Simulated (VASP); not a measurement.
# MgO in VASP: further runs, part 2 of 2

VASP 6.6.1. The steps go on from the part before.

## Step 4: Single point, PBE+D3(BJ)

File INCAR:

```
PREC = Accurate
ENCUT = 520
EDIFF = 1E-6
ISMEAR = 0
SIGMA = 0.02
LREAL = False
LASPH = True
NELM = 120
ALGO = Normal
ISIF = 2
LWAVE = False
LCHARG = True
LDIPOL = True
IDIPOL = 3
DIPOL = 0.5 0.5 0.500
GGA = PE
IVDW = 12
LELF = True
LVHAR = True
LVACPOTAV = True
NBANDS = 11
GGA_COMPAT = False
NELMDL = -8
```

File KPOINTS:

```
regular mesh
0
Gamma
  9 9 1
```

File POSCAR:

```
MgO
1.0
    3.2990000000      0.0000000000      0.0000000000
   -1.6495000000      2.8570178071      0.0000000000
    0.0000000000      0.0000000000     28.0000000000
Mg O
1 1
Direct
    0.3333333333      0.6666666667      0.5153035714
    0.6666666667      0.3333333333      0.4846964286
```

Potentials or basis: VASP PAW PBE potentials, release 64 (Mg, O).

Launch:

```console
> cat potpaw_PBE.64/Mg/POTCAR potpaw_PBE.64/O/POTCAR > POTCAR
> mpirun -np 1 vasp_std > vasp.out
```

OUTCAR:

```text
PREC = Accurate
   ENCUT = 520
   EDIFF = 1E-6
   ISMEAR = 0
   LREAL = False
   LASPH = True
   NELM = 120
   ISIF = 2
   GGA = PE
   IVDW = 12
   NELMDL = -8
 IVDW          = 12

 ion  position               nearest neighbor table
   1  0.333  0.667  0.515-   2 2.09   2 2.09   2 2.09
   2  0.667  0.333  0.485-   1 2.09   1 2.09   1 2.09

  LATTYP: Found a hexagonal cell.
 ALAT       =     3.2990000000
 C/A-ratio  =     8.4874204304

  Lattice vectors:

 A1 = (   3.2990000000,   0.0000000000,   0.0000000000)
 A2 = (  -1.6495000000,   2.8570178071,   0.0000000000)
 A3 = (   0.0000000000,   0.0000000000,  28.0000000000)

Analysis of symmetry for initial positions (statically):
=====================================================================
 Subroutine PRICEL returns:
 Original cell was already a primitive cell.

 Routine SETGRP: Setting up the symmetry group for a
 hexagonal supercell.

 Subroutine GETGRP returns: Found  6 space group operations
 (whereof  6 operations were pure point group operations)
 out of a pool of 24 trial point group operations.

The static configuration has the point symmetry C_3v.

Analysis of symmetry for dynamics (positions and initial velocities):
[... 163 lines left out ...]
      6      -2.1876      0.00000
      7      -1.5898      0.00000
      8      -0.6011      0.00000
      9       0.6477      0.00000
     10       1.8942      0.00000
     11       2.9841      0.00000
[... 141 lines left out ...]
 k-point    12 :       0.3333    0.3333    0.0000
  band No.  band energies     occupation
      1     -20.0427      2.00000
      2      -6.5110      2.00000
      3      -6.4313      2.00000
      4      -5.6001      2.00000
      5      -0.3882      0.00000
      6      -0.2492      0.00000
      7       0.8821      0.00000
      8       3.6728      0.00000
      9       3.8492      0.00000
     10       3.9379      0.00000
     11       4.4087      0.00000

------------------------ aborting loop because EDIFF is reached ----------------------------------------

 Edisp (eV)   -0.15747

 E8    (eV) :    -0.0657

  FORCE on cell =-STRESS in cart. coord.  units (eV):
  Direction    XX          YY          ZZ          XY          YZ          ZX
  --------------------------------------------------------------------------------------
  -------------------------------------------------------------------------------------
  Total      -1.64549    -1.64549    -3.41452    -0.00000    -0.00000     0.00000
  in kB      -9.98972    -9.98972   -20.72942    -0.00000    -0.00000     0.00000
  external pressure =      -13.57 kB  Pullay stress =        0.00 kB

 VOLUME and BASIS-vectors are now :
 -----------------------------------------------------------------------------
  energy-cutoff  :      520.00
  volume of cell :      263.91
      direct lattice vectors                 reciprocal lattice vectors
     3.299000000  0.000000000  0.000000000     0.303122158  0.175007660  0.000000000
    -1.649500000  2.857017807  0.000000000     0.000000000  0.350015319  0.000000000
     0.000000000  0.000000000 28.000000000     0.000000000  0.000000000  0.035714286

 POSITION                                       TOTAL-FORCE (eV/Angst)
 -----------------------------------------------------------------------------------
     -0.00000      1.90468     14.42850         0.000000     -0.000000     -3.993761
      1.64950      0.95234     13.57150        -0.000000      0.000000      3.993761
 -----------------------------------------------------------------------------------
    total drift:                               -0.000000      0.000000     -0.000178

  FREE ENERGIE OF THE ION-ELECTRON SYSTEM (eV)
  ---------------------------------------------------
  free  energy   TOTEN  =        -9.3742123606 eV

  energy  without entropy=       -9.3742123606  energy(sigma->0) =       -9.37421236

 vacuum level on the upper side and lower side of the slab        -2.125         3.472
```

OSZICAR:

```text
N       E                     dE             d eps       ncg     rms          rms(c)
DAV:   1     0.626243881880E+02    0.62624E+02   -0.24491E+03   280   0.454E+02
DAV:   2    -0.323915372191E+01   -0.65864E+02   -0.60086E+02   444   0.952E+01
DAV:   3    -0.128628693843E+02   -0.96237E+01   -0.96088E+01   344   0.515E+01
[... 19 lines left out ...]
DAV:  23    -0.921673415973E+01   -0.12344E-04   -0.62567E-07   305   0.230E-03    0.610E-04
DAV:  24    -0.921674223543E+01   -0.80757E-05   -0.69080E-07   297   0.179E-03    0.401E-04
DAV:  25    -0.921674364308E+01   -0.14077E-05   -0.60278E-08   303   0.752E-04    0.151E-04
DAV:  26    -0.921674510689E+01   -0.14638E-05   -0.33221E-08   273   0.617E-04    0.103E-04
DAV:  27    -0.921674539518E+01   -0.28830E-06   -0.38242E-09   334   0.182E-04
   1 F= -.93742124E+01 E0= -.93742124E+01  d E =-.144791E-17
```

stdout:

```text
POSCAR found type information on POSCAR MgO
 POSCAR found :  2 types and       2 ions
 scaLAPACK will be used
 LDA part: xc-table for (Slater+PW92), standard interpolation
 POSCAR, INCAR and KPOINTS ok, starting setup
 FFT: planning ... GRIDC
 FFT: planning ... GRID_SOFT
 FFT: planning ... GRID
 WAVECAR not read
 entering main loop
 -----------------------------------------------------------------------------
|                                                                             |
|           W    W    AA    RRRRR   N    N  II  N    N   GGGG   !!!           |
|           W    W   A  A   R    R  NN   N  II  NN   N  G    G  !!!           |
|           W    W  A    A  R    R  N N  N  II  N N  N  G       !!!           |
|           W WW W  AAAAAA  RRRRR   N  N N  II  N  N N  G  GGG   !            |
|           WW  WW  A    A  R   R   N   NN  II  N   NN  G    G                |
|           W    W  A    A  R    R  N    N  II  N    N   GGGG   !!!           |
|                                                                             |
|     Did not find any points to average over, which means that no vacuum     |
|     field-free region was found. Please increase the size of  your cell     |
|     in the dimension of the dipole correction to obtain accurate            |
|     workfunction values.                                                    |
|                                                                             |
 -----------------------------------------------------------------------------
```

Wall time 2.9 min (1 thread of Intel Xeon 8259CL, shared host); peak memory 0.42 GiB.

What came out:

```
Free energy                : -9.3742 eV
Largest force              : 3.994 eV/Å
Band gap on the k mesh     : 0.60 eV
Dispersion energy per atom : -0.079 eV
```

Forces in eV/Å, atoms in the order of the input:
```
Mg   0.000  0.000 -3.994
O    0.000  0.000  3.994
```

Caveat: semilocal functionals underestimate gaps, and a narrow one can read as zero.

## Step 5: Single point, PBE+D3(BJ)

File INCAR:

```
SYSTEM = MgO
ALGO = Normal ; DIPOL = 0.5 0.5 0.500
EDIFF = 1E-6 ; ENCUT = 520
GGA = PE ; GGA_COMPAT = .False.
IDIPOL = 3 ; ISIF = 2
ISMEAR = 0 ; IVDW = 12
LASPH = .True. ; LCHARG = .False.
LDIPOL = .True. ; LREAL = .False.
LWAVE = .False. ; NBANDS = 11
NELM = 120 ; NELMDL = -8
PREC = Accurate ; SIGMA = 0.02
```

File KPOINTS:

```
k-points
0
Gamma
  9 9 1
  0 0 0
```

File POSCAR:

```
MgO
1.0
    3.2990000000      0.0000000000      0.0000000000
   -1.6495000000      2.8570178071      0.0000000000
    0.0000000000      0.0000000000     28.0000000000
Mg O
1 1
Direct
    0.3333333333      0.6666666667      0.5025535714
    0.6666666667      0.3333333333      0.4974464286
```

Potentials or basis: VASP PAW PBE potentials, release 64 (Mg, O).

Launch:

```console
> cat potpaw_PBE.64/Mg/POTCAR potpaw_PBE.64/O/POTCAR > POTCAR
> mpirun -np 1 vasp_std > vasp.out
```

OUTCAR:

```text
SYSTEM = MgO
   EDIFF = 1E-6
   ENCUT = 520
   GGA = PE
   ISIF = 2
   ISMEAR = 0
   IVDW = 12
   LASPH = .True.
   LREAL = .False.
   NELM = 120
   NELMDL = -8
   PREC = Accurate
 IVDW          = 12

 ion  position               nearest neighbor table
   1  0.333  0.667  0.503-   2 1.91   2 1.91   2 1.91
   2  0.667  0.333  0.497-   1 1.91   1 1.91   1 1.91

  LATTYP: Found a hexagonal cell.
 ALAT       =     3.2990000000
 C/A-ratio  =     8.4874204304

  Lattice vectors:

 A1 = (   3.2990000000,   0.0000000000,   0.0000000000)
 A2 = (  -1.6495000000,   2.8570178071,   0.0000000000)
 A3 = (   0.0000000000,   0.0000000000,  28.0000000000)

Analysis of symmetry for initial positions (statically):
=====================================================================
 Subroutine PRICEL returns:
 Original cell was already a primitive cell.

 Routine SETGRP: Setting up the symmetry group for a
 hexagonal supercell.

 Subroutine GETGRP returns: Found  6 space group operations
 (whereof  6 operations were pure point group operations)
 out of a pool of 24 trial point group operations.

[... 167 lines left out ...]
      7       0.2410      0.00000
      8       0.8041      0.00000
      9       1.2348      0.00000
     10       1.8042      0.00000
     11       1.9725      0.00000
[... 141 lines left out ...]
 k-point    12 :       0.3333    0.3333    0.0000
  band No.  band energies     occupation
      1     -19.8485      2.00000
      2      -6.6336      2.00000
      3      -6.5430      2.00000
      4      -4.9734      2.00000
      5       3.0454      0.00000
      6       3.5062      0.00000
      7       4.6524      0.00000
      8       4.8606      0.00000
      9       5.1110      0.00000
     10       6.0855      0.00000
     11       6.1925      0.00000

------------------------ aborting loop because EDIFF is reached ----------------------------------------

 vacuum level on the upper side and lower side of the slab       (xc-potential included)        -0.673         0.656

 Edisp (eV)   -0.15989

 E8    (eV) :    -0.0666

  FORCE on cell =-STRESS in cart. coord.  units (eV):
  Direction    XX          YY          ZZ          XY          YZ          ZX
  --------------------------------------------------------------------------------------
  -------------------------------------------------------------------------------------
  Total      -0.22758    -0.22758    -0.12170    -0.00000    -0.00000     0.00000
  in kB      -1.38161    -1.38161    -0.73885    -0.00000    -0.00000     0.00000
  external pressure =       -1.17 kB  Pullay stress =        0.00 kB

 VOLUME and BASIS-vectors are now :
 -----------------------------------------------------------------------------
  energy-cutoff  :      520.00
  volume of cell :      263.91
      direct lattice vectors                 reciprocal lattice vectors
     3.299000000  0.000000000  0.000000000     0.303122158  0.175007660  0.000000000
    -1.649500000  2.857017807  0.000000000     0.000000000  0.350015319  0.000000000
     0.000000000  0.000000000 28.000000000     0.000000000  0.000000000  0.035714286

 POSITION                                       TOTAL-FORCE (eV/Angst)
 -----------------------------------------------------------------------------------
     -0.00000      1.90468     14.07150        -0.000000     -0.000000     -0.707867
      1.64950      0.95234     13.92850         0.000000      0.000000      0.707867
 -----------------------------------------------------------------------------------
    total drift:                                0.000000     -0.000000     -0.000226

  FREE ENERGIE OF THE ION-ELECTRON SYSTEM (eV)
  ---------------------------------------------------
  free  energy   TOTEN  =       -11.0911795257 eV

  energy  without entropy=      -11.0911795257  energy(sigma->0) =      -11.09117953

 vacuum level on the upper side and lower side of the slab        -0.099         1.257
```

It took 2.1 min on 1 thread of Intel Xeon 8259CL, shared host; peak memory 0.42 GiB.

What came out:

```
Free energy                : -11.0912 eV
Largest force              : 0.708 eV/Å
Band gap on the k mesh     : 3.14 eV (least direct gap 3.44 eV)
Dispersion energy per atom : -0.080 eV
```

Forces in eV/Å, atoms in the order of the input:
```
Mg   0.000  0.000 -0.708
O    0.000  0.000  0.708
```

## Step 6: The runs side by side

| cell | gap on the mesh (eV) | largest force (eV/Å) |
| --- | --- | --- |
| as given, atomic positions A | 2.67 | 1.41 |
| as given, atomic positions B | 1.67 | 2.76 |
| as given, atomic positions C | 0.60 | 3.99 |
| as given, atomic positions D | 3.14 | 0.71 |

Alike in all rows: task single point; level PBE+D3(BJ); potentials or basis VASP PAW PBE potentials, release 64 (Mg, O); no spin polarisation; k mesh 9 × 9 × 1; cutoff (eV) 520; smearing gaussian 0.02 eV.

Caveats: semilocal functionals underestimate gaps, and a narrow one can read as zero (at least some runs).

Total energies depend on the potentials used, so only differences within one code and one set of settings carry meaning.
